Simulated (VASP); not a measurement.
# Cr (P6/mmm) in VASP: a series of runs

The runs below take Cr through single point, with r2SCAN.

Program: VASP 6.6.1. These are calculated values, not measurements. Logs are shortened: lines on timing, memory, paths and dates and some standing lists are left out, and cuts for length are marked.

## 1. The cell of the first run

Symmetry: P6/mmm, No. 191, hexagonal system. The conventional cell has a = 4.206 Å, b = 4.206 Å, c = 2.269 Å, α = 90.00°, β = 90.00°, γ = 120.00°. Cr (site symmetry 6/mmm) has 14 Cr at 2.27 to 2.68 Å within 3.0 Å. Cr (site symmetry -6m2) has 11 Cr at 2.27 to 2.68 Å within 3.0 Å.

This isn't the form of Cr at room conditions, which is bcc.

## 2. Single point, r2SCAN (11.59 Å³/atom)

POSCAR

```
Cr
1.0
    4.2056408807      0.0000000000      0.0000000000
   -2.1028204403      3.6421918419      0.0000000000
    0.0000000000      0.0000000000      2.2692406738
Cr
3
Direct
    0.0000000000      1.0000000000      0.0000000000
    0.3333333333      0.6666666667      0.5000000000
    0.6666666667      0.3333333333      0.5000000000
```

INCAR.step1

```
ALGO = Normal
EDIFF = 1E-5
ENCUT = 770
GGA = PE
GGA_COMPAT = False
ISMEAR = -1
LASPH = True
LCHARG = False
LREAL = False
LWAVE = True
NBANDS = 28
NELM = 120
PREC = Accurate
SIGMA = 0.1
```

INCAR.step2

```
ALGO = Normal
EDIFF = 1E-6
ENCUT = 770
GGA_COMPAT = False
ISIF = 2
ISMEAR = -1
ISTART = 1
LASPH = True
LCHARG = True
LELF = True
LMIXTAU = True
LREAL = False
LVHAR = True
LWAVE = False
METAGGA = R2SCAN
NBANDS = 28
NELM = 120
PREC = Accurate
SIGMA = 0.1
```

KPOINTS

```
k-points
0
Gamma
  10 10 15
```

Potentials or basis: VASP PAW PBE potentials, release 64 (Cr_sv).

On the command line:

```
cat potpaw_PBE.64/Cr_sv/POTCAR > POTCAR
cp INCAR.step1 INCAR
mpirun -np 1 vasp_std > vasp.out
cp INCAR.step2 INCAR
mpirun -np 1 vasp_std > vasp.out
```

OUTCAR:

```text
EDIFF = 1E-6
   ENCUT = 770
   ISIF = 2
   ISMEAR = -1
   ISTART = 1
   LASPH = True
   LREAL = False
   METAGGA = R2SCAN
   NELM = 120
   PREC = Accurate

 ion  position               nearest neighbor table
   1  0.000  0.000  0.000-   2 2.68   3 2.68   2 2.68   3 2.68   2 2.68   2 2.68   3 2.68   3 2.68
                             3 2.68   3 2.68   2 2.68   2 2.68
   2  0.333  0.667  0.500-   3 2.43   3 2.43   3 2.43   1 2.68   1 2.68   1 2.68   1 2.68   1 2.68
                             1 2.68
   3  0.667  0.333  0.500-   2 2.43   2 2.43   2 2.43   1 2.68   1 2.68   1 2.68   1 2.68   1 2.68
                             1 2.68

  LATTYP: Found a hexagonal cell.
 ALAT       =     4.2056408807
 C/A-ratio  =     0.5395707190

  Lattice vectors:

 A1 = (   4.2056408807,   0.0000000000,   0.0000000000)
 A2 = (  -2.1028204403,   3.6421918419,   0.0000000000)
 A3 = (   0.0000000000,   0.0000000000,   2.2692406738)

Analysis of symmetry for initial positions (statically):
=====================================================================
 Subroutine PRICEL returns:
 Original cell was already a primitive cell.

 Routine SETGRP: Setting up the symmetry group for a
 hexagonal supercell.

 Subroutine GETGRP returns: Found 24 space group operations
 (whereof 24 operations were pure point group operations)
 out of a pool of 24 trial point group operations.

The static configuration has the point symmetry D_6h.

Analysis of symmetry for dynamics (positions and initial velocities):
=====================================================================
 Subroutine PRICEL returns:
 Original cell was already a primitive cell.

 Routine SETGRP: Setting up the symmetry group for a
 hexagonal supercell.

 Subroutine GETGRP returns: Found 24 space group operations
 (whereof 24 operations were pure point group operations)
 out of a pool of 24 trial point group operations.

The dynamic configuration has the point symmetry D_6h.

 Subroutine INISYM returns: Found 24 space group operations
 (whereof 24 operations are pure point group operations),
 and found     1 'primitive' translations

----------------------------------------------------------------------------------------

                                     Primitive cell

  volume of cell :      34.7597

  direct lattice vectors                    reciprocal lattice vectors
     4.205640881  0.000000000  0.000000000     0.237775889  0.137279974  0.000000000
    -2.102820440  3.642191842  0.000000000     0.000000000  0.274559947  0.000000000
     0.000000000  0.000000000  2.269240674     0.000000000  0.000000000  0.440676043

  length of vectors
     4.205640881  4.205640881  2.269240674     0.274559947  0.274559947  0.440676043

  position of ions in fractional coordinates (direct lattice)
     0.000000000  0.000000000  0.000000000
     0.333333333  0.666666667  0.500000000
     0.666666667  0.333333333  0.500000000

  ion indices of the primitive-cell ions
   primitive index   ion index
                 1           1
                 2           2
                 3           3

----------------------------------------------------------------------------------------

 KPOINTS: k-points

Automatic generation of k-mesh.
 Grid dimensions read from file:
 generate k-points for:   10   10   15

 Generating k-lattice:

  Cartesian coordinates                     Fractional coordinates (reciprocal lattice)
     0.023777589  0.013727997  0.000000000     0.100000000  0.000000000  0.000000000
     0.000000000  0.027455995  0.000000000     0.000000000  0.100000000  0.000000000
     0.000000000  0.000000000  0.029378403     0.000000000  0.000000000  0.066666667

  Length of vectors
     0.027455995  0.027455995  0.029378403

  Shift w.r.t. Gamma in fractional coordinates (k-lattice)
     0.000000000  0.000000000  0.000000000

 Subroutine IBZKPT returns following result:
 ===========================================

 Found    112 irreducible k-points:

 Following reciprocal coordinates:
            Coordinates               Weight
  0.000000  0.000000  0.000000      1.000000
  0.100000  0.000000  0.000000      6.000000
  0.200000  0.000000  0.000000      6.000000
  0.300000  0.000000  0.000000      6.000000
  0.400000  0.000000  0.000000      6.000000
  0.500000  0.000000  0.000000      3.000000
[... 16 lines left out ...]
  0.300000  0.100000  0.066667     24.000000
  0.400000  0.100000  0.066667     24.000000
 [... further k-points ...]
   k-points           NKPTS =    112   k-points in BZ     NKDIM =    112   number of bands    NBANDS=     28
   number of dos      NEDOS =    301   number of ions     NIONS =      3
   total plane-waves  NPLWV =  38400
   dimension x,y,z NGX =    40 NGY =   40 NGZ =   24
   dimension x,y,z NGXF=    80 NGYF=   80 NGZF=   48
   ions per type =               3
   NGX,Y,Z   is equivalent  to a cutoff of  15.81, 15.81, 17.58 a.u.
   NGXF,Y,Z  is equivalent  to a cutoff of  31.62, 31.62, 35.17 a.u.
 SYSTEM =  unknown system
   PREC   = accura    normal or accurate (medium, high low for compatibility)
   ISTART =      1    job   : 0-new  1-cont  2-samecut
   ICHARG =      0    charge: 1-file 2-atom 10-const
   ISPIN  =      1    spin polarized calculation?
   LNONCOLLINEAR =      F non collinear calculations
   LSORBIT =      F    spin-orbit coupling
   LASPH  =      T    aspherical Exc in radial PAW
   ENCUT  =  770.0 eV  56.59 Ry    7.52 a.u.   9.52  9.52  5.13*2*pi/ulx,y,z
   NELM   =    120;   NELMIN=  2; NELMDL=  0     # of ELM steps
   EDIFF  = 0.1E-05   stopping-criterion for ELM
   LREAL  =      F    real-space projection
[... 7 lines left out ...]
   TEBEG  =    0.0;   TEEND  =   0.0 temperature during run
   PSTRESS=    0.0 pullay stress
   NELECT =      42.0000    total number of electrons
   NUPDOWN=      -1.0000    fix difference up-down
   EMIN   =  10.00;   EMAX   =-10.00  energy-range for DOS
   EFERMI =   0.00;   METHOD = LEGACY
   ISMEAR =    -1;   SIGMA  =   0.10  broadening in eV -4-tet -1-fermi 0-gaus
   EFERMI_NEDOS =   21; number of points for ismear=-14 and -15
   IALGO  =     38    algorithm
   IMIX   =      4    mixing-type and parameters
     AMIX     =   0.40;   BMIX     =  1.00
     AMIX_MAG =   1.60;   BMIX_MAG =  1.00
  volume/ion in A,a.u.               =      11.59        78.19
  Fermi-wavevector in a.u.,A,eV,Ry     =   1.743677  3.295072 41.367289  3.040410
  Thomas-Fermi vector in A             =   2.815704
   LORBIT       =      0    0 simple, 1 ext, 2 COOP (PROOUT), +10 PAW based schemes
   METAGGA = R2SCAN    functional components
   LHFCALC =     F    Hartree Fock is set to
   AEXX    =    0.0000 exact exchange contribution
   IVDW    =     0    specifies the selected vdW correction
   LEPSILON=     F    determine dielectric tensor
   LRPA    =     F    only Hartree local field effects (RPA)
 non-spin polarized calculation
  energy-cutoff  :      770.00
  volume of cell :       34.76
 maximum number of plane-waves:      1708
 NGX is ok and might be reduce to    40
   NGX = 19   NGY = 19   NGZ = 11

 number of electron      42.0000001 magnetization

 Free energy of the ion-electron system (eV)
  ---------------------------------------------------
  ext. energy  EPLUGINS =         0.00000000
  ---------------------------------------------------
  free energy    TOTEN  =       -43.49738413 eV

  energy without entropy =      -43.35247193  energy(sigma->0) =      -43.42492803

 E-fermi :  13.8136     XC(G=0): -14.8755

 val. band max:       13.8115516010   @ k =   0.2000   0.0000   0.0000
 cond. band min:      13.8191214737   @ k =   0.2000   0.0000   0.4667
 fundamental gap:      0.0075698727
 Fermi energy:        13.8135741587

 k-point     1 :       0.0000    0.0000    0.0000
  band No.  band energies     occupation
      1     -60.8374      2.00000
      2     -60.6842      2.00000
      3     -60.5786      2.00000
      4     -31.0098      2.00000
      5     -31.0098      2.00000
      6     -30.9578      2.00000
[... 20 lines left out ...]
     27      16.7574      0.00000
     28      16.7574      0.00000

 k-point     2 :       0.1000    0.0000    0.0000
  band No.  band energies     occupation
      1     -60.8328      2.00000
      2     -60.6852      2.00000
      3     -60.5823      2.00000
      4     -31.0692      2.00000
      5     -31.0559      2.00000
      6     -30.8937      2.00000
[... 20 lines left out ...]
     27      16.6810      0.00000
     28      16.7441      0.00000

 k-point     3 :       0.2000    0.0000    0.0000
  band No.  band energies     occupation
      1     -60.8201      2.00000
      2     -60.6878      2.00000
      3     -60.5928      2.00000
      4     -31.1381      2.00000
      5     -31.0821      2.00000
      6     -30.8112      2.00000
[... 20 lines left out ...]
     27      16.4706      0.00000
     28      16.7038      0.00000

 k-point     4 :       0.3000    0.0000    0.0000
  band No.  band energies     occupation
      1     -60.8027      2.00000
      2     -60.6903      2.00000
      3     -60.6080      2.00000
      4     -31.1923      2.00000
      5     -31.0625      2.00000
      6     -30.7365      2.00000
[... 20 lines left out ...]
     27      16.1924      0.00000
     28      16.6350      0.00000

 k-point     5 :       0.4000    0.0000    0.0000
  band No.  band energies     occupation
      1     -60.7867      2.00000
      2     -60.6913      2.00000
      3     -60.6234      2.00000
      4     -31.2267      2.00000
      5     -30.9972      2.00000
      6     -30.7800      2.00000
[... 20 lines left out ...]
     27      16.3052      0.00000
     28      16.3437      0.00000

 k-point     6 :       0.5000    0.0000    0.0000
  band No.  band energies     occupation
      1     -60.7799      2.00000
      2     -60.6911      2.00000
      3     -60.6305      2.00000
      4     -31.2385      2.00000
      5     -30.9016      2.00000
      6     -30.8893      2.00000
[... 463 lines left out ...]
      5     -31.0828      2.00000
      6     -30.8197      2.00000
[... 20 lines left out ...]
     27      16.3975      0.00000
     28      16.5918      0.00000

 k-point    22 :       0.2000    0.1000    0.0667
  band No.  band energies     occupation
      1     -60.7986      2.00000
      2     -60.6806      2.00000
      3     -60.5933      2.00000
      4     -31.1445      2.00000
      5     -31.0871      2.00000
      6     -30.7563      2.00000
[... 20 lines left out ...]
     27      16.1249      0.00000
     28      16.5277      0.00000

 k-point    23 :       0.3000    0.1000    0.0667
  band No.  band energies     occupation
      1     -60.7822      2.00000
      2     -60.6810      2.00000
      3     -60.6096      2.00000
      4     -31.1834      2.00000
      5     -31.0444      2.00000
      6     -30.7523      2.00000
[... 20 lines left out ...]
     27      16.1733      0.00000
     28      16.4211      0.00000

 k-point    24 :       0.4000    0.1000    0.0667
  band No.  band energies     occupation
      1     -60.7711      2.00000
      2     -60.6793      2.00000
      3     -60.6227      2.00000
      4     -31.2043      2.00000
      5     -30.9611      2.00000
      6     -30.8516      2.00000
[... 20 lines left out ...]
     27      16.2847      0.00000
     28      16.3592      0.00000

 [... further k-points ...]

------------------------ aborting loop because EDIFF is reached ----------------------------------------

  FORCE on cell =-STRESS in cart. coord.  units (eV):
  Direction    XX          YY          ZZ          XY          YZ          ZX
  --------------------------------------------------------------------------------------
  -------------------------------------------------------------------------------------
  Total       -0.2088514     -0.2088514     -0.0055300     -0.0000000      0.0000000     -0.0000000
  in kB       -9.6265902     -9.6265902     -0.2548937     -0.0000000      0.0000000     -0.0000000
  external PRESSURE =      -6.5026914 kB  Pullay stress =       0.0000000 kB

 VOLUME and BASIS-vectors are now :
 -----------------------------------------------------------------------------
  energy-cutoff  :      770.00
  volume of cell :       34.76
      direct lattice vectors                 reciprocal lattice vectors
     4.205640881  0.000000000  0.000000000     0.237775889  0.137279974  0.000000000
    -2.102820440  3.642191842  0.000000000     0.000000000  0.274559947  0.000000000
     0.000000000  0.000000000  2.269240674     0.000000000  0.000000000  0.440676043

 POSITION                                       TOTAL-FORCE (eV/Angst)
 -----------------------------------------------------------------------------------
      0.00000      0.00000      0.00000         0.000000      0.000000     -0.000000
     -0.00000      2.42813      1.13462         0.000000      0.000000     -0.000000
      2.10282      1.21406      1.13462        -0.000000      0.000000      0.000000
 -----------------------------------------------------------------------------------
    total drift:                                0.000000      0.000000      0.000000

  FREE ENERGIE OF THE ION-ELECTRON SYSTEM (eV)
  ---------------------------------------------------
  free  energy   TOTEN  =       -43.4973841326 eV

  energy  without entropy=      -43.3524719262  energy(sigma->0) =      -43.42492803
```

It took 25 min on 1 thread of AMD EPYC 7R43 (Zen 3), shared host; peak memory 0.26 GiB.

What came out:

| Property | Result |
| --- | --- |
| Free energy | -43.4974 eV |
| Pressure | -0.7 GPa |
| Band gap on the k mesh | zero (bands 21 and 22 overlap by 0.59 eV) |

Levels at points of the mesh, in eV from the Fermi level:
| k point | band 17 | band 18 | band 19 | band 20 | band 21 | band 22 | band 23 | band 24 | band 25 | band 26 |
| --- | --- | --- | --- | --- | --- | --- | --- | --- | --- | --- |
| (0.00, 0.00, 0.00) | -2.39 | -2.34 | -2.34 | -2.09 | -0.34 | -0.34 | 1.55 | 1.55 | 1.61 | 1.61 |
| (0.50, 0.00, 0.00) | -2.74 | -2.16 | -2.07 | -1.77 | 0.18 | 0.95 | 1.45 | 1.69 | 1.75 | 1.84 |

Caveat: the PAW data sets were made with another functional, which shifts forces and pressure a little; the run has no spin polarisation. Spin polarisation is off, so any magnetic state and its effect on volume and gap are missing.

(Continued in part 2 of 2.)
